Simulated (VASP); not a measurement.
Input of a VASP 6.6.1 run:

File INCAR:

```
SYSTEM = InP
ALGO = Normal ; EDIFF = 1E-7
EDIFFG = -0.002 ; ENCUT = 450
GGA = CA ; GGA_COMPAT = .False.
IBRION = 2 ; ISIF = 2
ISMEAR = 0 ; LASPH = .True.
LCHARG = .False. ; LREAL = .False.
LWAVE = .False. ; NELM = 120
NELMIN = 4 ; NSW = 60
PREC = Accurate ; SIGMA = 0.02
```

KPOINTS

```
k-points
0
Gamma
  10 10 10
  0 0 0
```

POSCAR

```
InP
1.0
    0.0233088402      2.9077778195      2.8844689793
    2.9077778195      0.0233088402      2.8844689793
    2.9310866598      2.9310866598      0.0000000000
In P
1 1
Direct
    0.0000000000      0.0000000000      0.0000000000
    0.2500000000      0.2500000000      0.2500000000
```

Potentials or basis: VASP PAW LDA potentials, release 64 (In_d, P).

Command:

```console
$ cat potpaw_LDA.64/In_d/POTCAR potpaw_LDA.64/P/POTCAR > POTCAR
$ mpirun -np 1 vasp_std > vasp.out
```

**Question.** Estimate the band gap on the k mesh.

**Answer.** 0.63 eV.

**Question.** Predict the energy gained by relaxing.

**Answer.** 0.6 meV/atom.

Stress tensor (GPa, compression positive):
```
 0.98 -0.73  0.00
-0.73  0.98  0.00
 0.00  0.00  1.31
```

Caveat: the cell differs from its parent crystal (strained cell); semilocal functionals underestimate gaps, and a narrow one can read as zero; spin-orbit coupling is left out, which moves the levels of the heavy elements.

Cost: the LDA relaxation behind this (2 atoms in its input) took 2 min (wall time) on one MPI rank of Intel Xeon 8259CL. The host was shared with other jobs, which can slow a run.
